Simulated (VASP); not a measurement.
# Zn7CuO8 (a cell with a defect) in VASP: single point with PBE

Aim: the single point of Zn7CuO8 (a cell with a defect) with PBE.

Everything below comes from runs of VASP 6.6.1. Logs are shortened: lines on timing, memory, paths and dates and some standing lists are left out, and cuts for length are marked.

## 1. The cell of the first run

The cell holds a defect, 16 atoms: a = 6.499 Å, b = 6.499 Å, c = 5.206 Å, α = 90.00°, β = 90.00°, γ = 120.00°.

## 2. Single point, PBE

INCAR

```
PREC = Accurate ; ENCUT = 520
EDIFF = 1E-6 ; ISMEAR = -1
SIGMA = 0.05 ; LREAL = False
LASPH = True ; NELM = 120
ALGO = Normal ; ISIF = 2
LWAVE = False ; LCHARG = True
GGA = PE ; LELF = True
LVHAR = True ; NELECT = 145.0
NBANDS = 86 ; GGA_COMPAT = False
```

KPOINTS

```
regular mesh
0
Gamma
  3 3 2
```

POSCAR

```
Zn7CuO8
1.0
    6.4986142210     -0.0000057735      0.0000000000
   -3.2493021105      5.6279678915      0.0000000000
    0.0000000000      0.0000000000      5.2057100000
Cu Zn O
1 7 8
Direct
    0.1666666667      0.3333333333      0.5094642970
    0.3324454428      0.1675545572      0.0012263848
    0.1670751503      0.8335375752      0.4972110293
    0.3324454428      0.6648908855      0.0012263848
    0.6664624248      0.3329248497      0.4972110293
    0.8351091145      0.1675545572      0.0012263848
    0.6664624248      0.8335375752      0.4972110293
    0.8333333333      0.6666666667     -0.0049219051
    0.3397929437      0.1602070563      0.3749134256
    0.1666666667      0.3333333333      0.8995795254
    0.3397929437      0.6795858875      0.3749134256
    0.1669995349      0.8334997675      0.8775758772
    0.8204141125      0.1602070563      0.3749134256
    0.6665002325      0.3330004651      0.8775758772
    0.8333333333      0.6666666667      0.3751779320
    0.6665002325      0.8334997675      0.8775758772
```

Potentials or basis: VASP PAW PBE potentials, release 64 (Cu, Zn, O).

Command:

```console
$ cat potpaw_PBE.64/Cu/POTCAR potpaw_PBE.64/Zn/POTCAR potpaw_PBE.64/O/POTCAR > POTCAR
$ mpirun -np 1 vasp_std > vasp.out
```

OUTCAR:

```text
PREC = Accurate
   ENCUT = 520
   EDIFF = 1E-6
   ISMEAR = -1
   LREAL = False
   LASPH = True
   NELM = 120
   ISIF = 2
   GGA = PE
   NELECT = 145.0

 ion  position               nearest neighbor table
   1  0.167  0.333  0.509-  10 2.03   9 2.07  11 2.07  13 2.07
   2  0.332  0.168  0.001-  10 1.94   9 1.95  12 1.99  14 1.99
   3  0.167  0.834  0.497-   9 1.95  11 1.95  12 1.98  15 1.98
   4  0.332  0.665  0.001-  10 1.94  11 1.95  16 1.99  12 1.99
   5  0.666  0.333  0.497-  13 1.95   9 1.95  14 1.98  15 1.98
   6  0.835  0.168  0.001-  10 1.94  13 1.95  16 1.99  14 1.99
[... 8 lines left out ...]
  15  0.833  0.667  0.375-   8 1.98   5 1.98   7 1.98   3 1.98
  16  0.667  0.833  0.878-   8 1.97   7 1.98   6 1.99   4 1.99

  LATTYP: Found a hexagonal cell.
 ALAT       =     6.4986142210
 C/A-ratio  =     0.8010492426

  Lattice vectors:

 A1 = (   6.4986142210,  -0.0000057735,   0.0000000000)
 A2 = (  -3.2493021105,   5.6279678915,   0.0000000000)
 A3 = (   0.0000000000,   0.0000000000,   5.2057100000)

Analysis of symmetry for initial positions (statically):
=====================================================================
 Subroutine PRICEL returns:
 Original cell was already a primitive cell.

 Routine SETGRP: Setting up the symmetry group for a
 hexagonal supercell.

 Subroutine GETGRP returns: Found  6 space group operations
 (whereof  2 operations were pure point group operations)
 out of a pool of 24 trial point group operations.

The static configuration has the point symmetry C_1h.
 The point group associated with its full space group is C_3v.

Analysis of symmetry for dynamics (positions and initial velocities):
=====================================================================
 Subroutine PRICEL returns:
 Original cell was already a primitive cell.

 Routine SETGRP: Setting up the symmetry group for a
 hexagonal supercell.

 Subroutine GETGRP returns: Found  6 space group operations
 (whereof  2 operations were pure point group operations)
 out of a pool of 24 trial point group operations.

The dynamic configuration has the point symmetry C_1h.
 The point group associated with its full space group is C_3v.

 Subroutine INISYM returns: Found  6 space group operations
 (whereof  2 operations are pure point group operations),
 and found     1 'primitive' translations

----------------------------------------------------------------------------------------

                                     Primitive cell

  volume of cell :     190.3935

  direct lattice vectors                    reciprocal lattice vectors
     6.498614221 -0.000005773  0.000000000     0.153879039  0.088841922  0.000000000
    -3.249302110  5.627967891  0.000000000     0.000000158  0.177684118  0.000000000
     0.000000000  0.000000000  5.205710000     0.000000000  0.000000000  0.192096755

  length of vectors
     6.498614221  6.498614221  5.205710000     0.177684118  0.177684118  0.192096755

  position of ions in fractional coordinates (direct lattice)
     0.166666667  0.333333333  0.509464297
     0.332445443  0.167554557  0.001226385
     0.167075150  0.833537575  0.497211029
     0.332445443  0.664890886  0.001226385
     0.666462425  0.332924850  0.497211029
     0.835109114  0.167554557  0.001226385
[... 8 lines left out ...]
     0.833333333  0.666666667  0.375177932
     0.666500232  0.833499768  0.877575877

  ion indices of the primitive-cell ions
   primitive index   ion index
                 1           1
                 2           2
                 3           3
                 4           4
                 5           5
                 6           6
[... 8 lines left out ...]
                15          15
                16          16

----------------------------------------------------------------------------------------

 KPOINTS: regular mesh

Automatic generation of k-mesh.
 Grid dimensions read from file:
 generate k-points for:    3    3    2

 Generating k-lattice:

  Cartesian coordinates                     Fractional coordinates (reciprocal lattice)
     0.051293013  0.029613974  0.000000000     0.333333333  0.000000000  0.000000000
     0.000000053  0.059228039  0.000000000     0.000000000  0.333333333  0.000000000
     0.000000000  0.000000000  0.096048378     0.000000000  0.000000000  0.500000000

  Length of vectors
     0.059228039  0.059228039  0.096048378

  Shift w.r.t. Gamma in fractional coordinates (k-lattice)
     0.000000000  0.000000000  0.000000000

 Subroutine IBZKPT returns following result:
 ===========================================

 Found      6 irreducible k-points:

 Following reciprocal coordinates:
            Coordinates               Weight
  0.000000  0.000000  0.000000      1.000000
  0.333333 -0.000000  0.000000      6.000000
  0.333333  0.333333  0.000000      2.000000
  0.000000  0.000000  0.500000      1.000000
  0.333333 -0.000000  0.500000      6.000000
  0.333333  0.333333  0.500000      2.000000
   k-points           NKPTS =      6   k-points in BZ     NKDIM =      6   number of bands    NBANDS=     86
   number of dos      NEDOS =    301   number of ions     NIONS =     16
   total plane-waves  NPLWV =  92160
   dimension x,y,z NGX =    48 NGY =   48 NGZ =   40
   dimension x,y,z NGXF=    96 NGYF=   96 NGZF=   80
   ions per type =               1   7   8
   NGX,Y,Z   is equivalent  to a cutoff of  12.28, 12.28, 12.77 a.u.
   NGXF,Y,Z  is equivalent  to a cutoff of  24.56, 24.56, 25.55 a.u.
 SYSTEM =  unknown system
   PREC   = accura    normal or accurate (medium, high low for compatibility)
   ISTART =      0    job   : 0-new  1-cont  2-samecut
   ICHARG =      2    charge: 1-file 2-atom 10-const
   ISPIN  =      1    spin polarized calculation?
   LNONCOLLINEAR =      F non collinear calculations
   LSORBIT =      F    spin-orbit coupling
   LASPH  =      T    aspherical Exc in radial PAW
   ENCUT  =  520.0 eV  38.22 Ry    6.18 a.u.  12.08 12.08  9.68*2*pi/ulx,y,z
   NELM   =    120;   NELMIN=  2; NELMDL= -5     # of ELM steps
   EDIFF  = 0.1E-05   stopping-criterion for ELM
   LREAL  =      F    real-space projection
   EDIFFG = 0.1E-04   stopping-criterion for IOM
   NSW    =      0    number of steps for IOM
   IBRION =     -1    ionic relax: 0-MD 1-quasi-New 2-CG
   NFREE  =      0    steps in history (QN), initial steepest desc. (CG)
   ISIF   =      2    stress and relaxation
   ISYM   =      2    0-nonsym 1-usesym 2-fastsym
   POTIM  = 0.5000    time-step for ionic-motion
   TEBEG  =    0.0;   TEEND  =   0.0 temperature during run
   PSTRESS=    0.0 pullay stress
   NELECT =     145.0000    total number of electrons
   NUPDOWN=      -1.0000    fix difference up-down
   EMIN   =  10.00;   EMAX   =-10.00  energy-range for DOS
   EFERMI =   0.00;   METHOD = LEGACY
   ISMEAR =    -1;   SIGMA  =   0.05  broadening in eV -4-tet -1-fermi 0-gaus
   EFERMI_NEDOS =   21; number of points for ismear=-14 and -15
   IALGO  =     38    algorithm
   IMIX   =      4    mixing-type and parameters
     AMIX     =   0.40;   BMIX     =  1.00
     AMIX_MAG =   1.60;   BMIX_MAG =  1.00
  volume/ion in A,a.u.               =      11.90        80.30
  Fermi-wavevector in a.u.,A,eV,Ry     =   1.495019  2.825177 30.410146  2.235083
  Thomas-Fermi vector in A             =   2.607218
   LORBIT       =      0    0 simple, 1 ext, 2 COOP (PROOUT), +10 PAW based schemes
   GGA     = PE    functional components
   LHFCALC =     F    Hartree Fock is set to
   AEXX    =    0.0000 exact exchange contribution
   IVDW    =     0    specifies the selected vdW correction
   LEPSILON=     F    determine dielectric tensor
   LRPA    =     F    only Hartree local field effects (RPA)
 non-spin polarized calculation
  energy-cutoff  :      520.00
  volume of cell :      190.39
 maximum number of plane-waves:      5149
   NGX = 25   NGY = 25   NGZ = 19

 number of electron     145.0000121 magnetization

 Free energy of the ion-electron system (eV)
  ---------------------------------------------------
  ext. energy  EPLUGINS =         0.00000000
  ---------------------------------------------------
  free energy    TOTEN  =       -64.95089268 eV

  energy without entropy =      -64.94013126  energy(sigma->0) =      -64.94551197

 E-fermi :   4.9896     XC(G=0): -11.1184

 val. band max:        4.6767236508   @ k =   0.0000   0.0000   0.5000
 cond. band min:       4.9927541152   @ k =   0.0000   0.0000   0.5000
 fundamental gap:      0.3160304644
 Fermi energy:         4.9895653776

 k-point     1 :       0.0000    0.0000    0.0000
  band No.  band energies     occupation
      1     -16.7383      2.00000
      2     -16.1073      2.00000
      3     -16.1073      2.00000
      4     -16.0995      2.00000
      5     -15.8648      2.00000
      6     -15.6572      2.00000
[... 76 lines left out ...]
     83       9.0106      0.00000
     84       9.5984      0.00000

 k-point     2 :       0.3333   -0.0000    0.0000
  band No.  band energies     occupation
      1     -16.6094      2.00000
      2     -16.2779      2.00000
      3     -16.1118      2.00000
      4     -16.0445      2.00000
      5     -15.8807      2.00000
      6     -15.6735      2.00000
[... 76 lines left out ...]
     83       9.4341      0.00000
     84       9.6124      0.00000

 k-point     3 :       0.3333    0.3333    0.0000
  band No.  band energies     occupation
      1     -16.4776      2.00000
      2     -16.3697      2.00000
      3     -16.1963      2.00000
      4     -16.0115      2.00000
      5     -15.8731      2.00000
      6     -15.6708      2.00000
[... 76 lines left out ...]
     83       9.4900      0.00000
     84       9.7001      0.00000

 k-point     4 :       0.0000    0.0000    0.5000
  band No.  band energies     occupation
      1     -16.4821      2.00000
      2     -16.2986      2.00000
      3     -16.0703      2.00000
      4     -16.0703      2.00000
      5     -15.8330      2.00000
      6     -15.7483      2.00000
[... 76 lines left out ...]
     83       9.7517      0.00000
     84       9.8932      0.00000

 k-point     5 :       0.3333   -0.0000    0.5000
  band No.  band energies     occupation
      1     -16.3799      2.00000
      2     -16.2466      2.00000
      3     -16.1586      2.00000
      4     -16.0725      2.00000
      5     -15.8446      2.00000
      6     -15.7766      2.00000
[... 76 lines left out ...]
     83      10.1211      0.00000
     84      10.1451      0.00000

 k-point     6 :       0.3333    0.3333    0.5000
  band No.  band energies     occupation
      1     -16.2521      2.00000
      2     -16.2471      2.00000
      3     -16.2171      2.00000
      4     -16.1152      2.00000
      5     -15.8319      2.00000
      6     -15.7920      2.00000
[... 76 lines left out ...]
     83      10.0162      0.00000
     84      10.4583      0.00000
 [bands above 84 left out]

------------------------ aborting loop because EDIFF is reached ----------------------------------------

  FORCE on cell =-STRESS in cart. coord.  units (eV):
  Direction    XX          YY          ZZ          XY          YZ          ZX
  --------------------------------------------------------------------------------------
  -------------------------------------------------------------------------------------
  Total       25.8641806     25.8641806     28.4143299      0.0000000      0.0000000     -0.0000000
  in kB      217.6492579    217.6492579    239.1089791      0.0000000      0.0000000     -0.0000000
  external PRESSURE =     224.8024983 kB  Pullay stress =       0.0000000 kB

 VOLUME and BASIS-vectors are now :
 -----------------------------------------------------------------------------
  energy-cutoff  :      520.00
  volume of cell :      190.39
      direct lattice vectors                 reciprocal lattice vectors
     6.498614221 -0.000005773  0.000000000     0.153879039  0.088841922  0.000000000
    -3.249302110  5.627967891  0.000000000     0.000000158  0.177684118  0.000000000
     0.000000000  0.000000000  5.205710000     0.000000000  0.000000000  0.192096755

 POSITION                                       TOTAL-FORCE (eV/Angst)
 -----------------------------------------------------------------------------------
      0.00000      1.87599      2.65212        -0.000000      0.000000     -0.007370
      1.61600      0.94299      0.00638         0.011615     -0.006706     -0.011843
     -1.62266      4.69112      2.58834        -0.014893     -0.008599      0.005109
      0.00000      3.74198      0.00638         0.000000      0.013412     -0.011843
      3.24931      1.87369      2.58834         0.000000      0.017197      0.005109
      4.88262      0.94299      0.00638        -0.011615     -0.006706     -0.011843
[... 8 lines left out ...]
      3.24931      3.75197      1.95307        -0.000000      0.000000      0.008286
      1.62304      4.69091      4.56841        -0.004726      0.002729      0.001504
 -----------------------------------------------------------------------------------
    total drift:                                0.000002     -0.000004     -0.006477

  FREE ENERGIE OF THE ION-ELECTRON SYSTEM (eV)
  ---------------------------------------------------
  free  energy   TOTEN  =       -64.9508926795 eV

  energy  without entropy=      -64.9401312647  energy(sigma->0) =      -64.94551197
```

Run time: 2.7 min. Hardware: 1 thread of AMD EPYC 7R13 (Zen 3), shared host; peak memory 0.29 GiB.

Results:

```yaml
Free_energy: -64.9509 eV
Largest_force: 0.051 eV/Å
```

Forces on the atoms (eV/Å):
```
Cu   0.000  0.000 -0.007
Zn   0.012 -0.007 -0.012
Zn  -0.015 -0.009  0.005
Zn   0.000  0.013 -0.012
Zn   0.000  0.017  0.005
Zn  -0.012 -0.007 -0.012
Zn   0.015 -0.009  0.005
Zn   0.000  0.000 -0.003
O   -0.041  0.023  0.021
O    0.000  0.000 -0.044
O    0.000 -0.047  0.021
O    0.005  0.003  0.002
O    0.041  0.023  0.021
O    0.000 -0.005  0.002
O    0.000  0.000  0.008
O   -0.005  0.003  0.002
```

Caveat: the k points lie up to 0.60 Å⁻¹ apart, too coarse for converged energies and pressures of a metal; the cell carries a net charge on a neutralising background, which shifts energy and pressure; the cell is charged against a uniform background, so pressure and absolute levels hang on convention; an odd number of electrons without spin polarisation forces a metal; a magnetic or distorted state may lie lower; semilocal functionals often make such compounds metallic where correlation or magnetic order opens a gap, which also shifts bond lengths.
